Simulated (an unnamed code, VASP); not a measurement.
# AlBSb2: VASP beside the unnamed code

```
B Sb Al
1.0
    -2.87899    2.87899    5.54375
     2.87899   -2.87899    5.54375
     2.87899    2.87899   -5.54375
B Sb Al
2 4 2
Direct
  0.00000 0.00000 0.00000
  0.75000 0.25000 0.50000
  0.37500 0.32290 0.44790
  0.07290 0.62500 0.94790
  0.87500 0.92710 0.55210
  0.67710 0.12500 0.05210
  0.50000 0.50000 0.00000
  0.25000 0.75000 0.50000
```

Alike in both runs: task single point; functional PBE; k mesh 6 × 6 × 6; no spin polarisation.

|  | VASP | unnamed code |
| --- | --- | --- |
| version | VASP 6.6.1 | unnamed code |
| potentials or method | VASP PAW PBE potentials, release 64 (B, Sb, Al) | plane waves, PAW |
| plane-wave cutoff (eV) | 520 | 420 |
| occupations | gaussian, width 0.01 eV | fixed |
| valence electrons in the cell | 32 | 72 |

|  | VASP | unnamed code | unnamed code less VASP |
| --- | --- | --- | --- |
| gap on the k mesh at the Fermi level (eV) | 0.60 | 0.61 | +0.011 |
| pressure (GPa) | 2.5 | 2.2 | -0.30 |
| rms of the force components (eV/Å) | 0.002 | 0.005 | +0.0022 |

VASP's potentials hold 32 valence electrons a cell and the unnamed code's 72, so a difference there can come from the potentials and not from the codes.

Neither program's run includes spin-orbit coupling.

Time and hardware:

- unnamed code: 9.2 s of wall time on 2 threads of an Arm Neoverse V2, started by `dft run input.yaml --threads 2 --pin off --max-ram 3686MiB --backend cpu --events-out ev --progress --plain --runs-dir out`.

Each run was timed once on a host shared with other jobs, which can slow it. A time includes anything else that the run computed. The unnamed code was a development build.
